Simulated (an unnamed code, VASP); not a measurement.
**One calculation of Ba2F3, two programs**

```
CELL_PARAMETERS angstrom
3.25865 1.88138 5.93123
-3.25865 1.88138 5.93123
0.00000 -3.76276 5.93123
ATOMIC_POSITIONS crystal
Ba 0.85218 0.85218 0.85218
Ba 0.64782 0.64782 0.64782
Ba 0.14782 0.14782 0.14782
Ba 0.35218 0.35218 0.35218
F 0.05625 0.44375 0.75000
F 0.75000 0.05625 0.44375
F 0.44375 0.75000 0.05625
F 0.94375 0.55625 0.25000
F 0.25000 0.94375 0.55625
F 0.55625 0.25000 0.94375
```

Alike in both runs: task relaxation of cell and atoms; functional PBE; k mesh 3 × 3 × 3; occupations gaussian, width 0.1 eV; no spin polarisation.

|  | VASP | unnamed code |
| --- | --- | --- |
| version | VASP 6.6.1 | unnamed code |
| potentials or method | VASP PAW PBE potentials, release 64 (Ba_sv, F) | scalar-relativistic, plane waves, PAW |
| plane-wave cutoff (eV) | 600 | 420 |
| valence electrons in the cell | 82 | 82 |

```csv
,VASP,unnamed code,unnamed code less VASP
"gap on the k mesh at the Fermi level, each at its own relaxed structure (eV)",none,none,-
relaxed volume (Å³/atom),25.13,24.70,-0.433
relaxed length of the cell vector where the two differ most in proportion (Å),7.107,7.111,+0.0034
```

A gap of «none» marks a metal or a gap that the smearing closes.

The k mesh is coarse, so the values compare programs but aren't converged. Neither program's run includes spin-orbit coupling. Noted on VASP's run: the volume moved by over 15 %.

Time and hardware:

- unnamed code: 56 s of wall time on 1 thread of an Arm Neoverse V2, started by `dft run input.yaml --threads 1 --pin off --max-ram 2560MiB --backend cpu --events-out ev --progress --plain --runs-dir out`.

Each run was timed once on a host shared with other jobs, which can slow it. The unnamed code's time covers its whole relaxation, of 10 steps. The unnamed code was a development build.
